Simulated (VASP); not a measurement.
Wanted: the native input for a VASP 6.6.1 run.

```yaml
Task: relaxation of cell and atoms
Functional: PBE
Potentials_or_basis: VASP PAW PBE potentials, release 64 (Be, Te, S)
Cutoff: 600 eV
k_mesh: 2 × 2 × 4
Occupations: gaussian, width 0.15 eV
Spin: no spin polarisation
Dipole_correction: no
Further_INCAR_settings: ALGO = Normal; EDIFF = 1e-07; IBRION = 2; EDIFFG = -0.08; NSW = 36; ISIF = 3
```

The structure of Be3Te2S lies in POSCAR:

```
Be3Te2S
1.0
    3.0375215400     -5.2552698600      0.0000000000
    3.0375215400      5.2552698600      0.0000000000
   -0.0229827200      0.0000000000      3.4657827600
Be Te S
3 2 1
Direct
    0.0000000000      0.5000000000      0.5000000000
    0.5000000000      0.0000000000      0.5000000000
    0.5000000000      0.5000000000      0.5000000000
    0.6680000000      0.3320000000      0.0000000000
    0.3320000000      0.6680000000      0.0000000000
    0.0000000000      0.0000000000      0.0000000000
```

The cell was generated, and may not be a known phase.

The input as run:

INCAR

```
PREC     = Accurate       # precision mode
ENCUT    = 600            # plane-wave cutoff, eV
EDIFF    = 1E-7           # SCF threshold, eV
ISMEAR   = 0              # smearing method
SIGMA    = 0.15           # smearing width, eV
LREAL    = False          # projectors in reciprocal space
LASPH    = True           # aspherical terms in the spheres
NELM     = 120            # most SCF steps
ALGO     = Normal         # electronic algorithm
ISIF     = 3              # what is computed and relaxed
LWAVE    = False          # write WAVECAR
LCHARG   = False          # write CHGCAR
GGA      = PE             # functional
IBRION   = 2              # ionic algorithm
NSW      = 36             # ionic steps
EDIFFG   = -0.08          # ionic threshold
GGA_COMPAT= False        
NELMIN   = 4
```

KPOINTS

```
regular mesh
0
Gamma
  2 2 4
```

Potentials or basis: VASP PAW PBE potentials, release 64 (Be, Te, S).

Run with:

```sh
$ cat potpaw_PBE.64/Be/POTCAR potpaw_PBE.64/Te/POTCAR potpaw_PBE.64/S/POTCAR > POTCAR
$ mpirun -np 1 vasp_std > vasp.out
```

It gave:

The relaxed volume is 20.76 Å³/atom. The relaxed cell is a = 6.453 Å, b = 6.453 Å, c = 3.441 Å, α = 90.22°, β = 90.22°, γ = 119.62° and the space group after relaxing (to 0.1 Å) is P6/mmm (No. 191). The energy gained by relaxing is 47.8 meV/atom. The ionic steps are 7 and the pressure after relaxing is -0.1 GPa. The largest force after relaxing is 0.017 eV/Å and the band gap on the k mesh is zero (bands 12 and 13 overlap by 1.18 eV).

Caveat: the k points lie up to 0.56 Å⁻¹ apart in the final cell, too coarse for converged energies and pressures of a metal; spin-orbit coupling is left out, which moves the levels of the heavy elements.

It took 2.4 min on 1 thread of Intel(R) Xeon(R) Processor (Emerald Rapids) (shared host), peak memory 0.26 GiB.
